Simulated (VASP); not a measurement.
ZnS, 2 atoms in the cell. It takes space group Fm-3m (No. 225, cubic). Conventional cell: a = 4.851 Å, b = 4.851 Å, c = 4.851 Å, α = 90.00°, β = 90.00°, γ = 90.00°. S (site symmetry m-3m) has 6 Zn at 2.43 Å within 3.2 Å. Within 3.2 Å of Zn (site symmetry m-3m) lie 6 S at 2.43 Å. 

| Item | Value |
| --- | --- |
| Program | VASP 6.6.1 |
| Task | single point |
| Functional | r2SCAN |
| Potentials or basis | VASP PAW PBE potentials, release 64 (S, Zn) |
| Cutoff | 550 eV |
| k mesh | 12 × 12 × 12 |
| Occupations | gaussian, width 0.05 eV |
| Spin | no spin polarisation |
| Dipole correction | no |
| Further INCAR settings | ALGO = Normal; EDIFF = 1e-06; NBANDS = 16 |

Potentials or basis: VASP PAW PBE potentials, release 64 (S, Zn).

Command:

```sh
$ cat potpaw_PBE.64/S/POTCAR potpaw_PBE.64/Zn/POTCAR > POTCAR
$ cp INCAR.step1 INCAR
$ mpirun -np 1 vasp_std > vasp.out
$ cp INCAR.step2 INCAR
$ mpirun -np 1 vasp_std > vasp.out
```

Hardware: 1 thread of Intel Xeon 8259CL (shared host).

Estimate the wall time of this run.

Wall time 4.3 min on 1 thread of Intel Xeon 8259CL, with other jobs on the host, peak memory 0.15 GiB. Counts: k points 72.
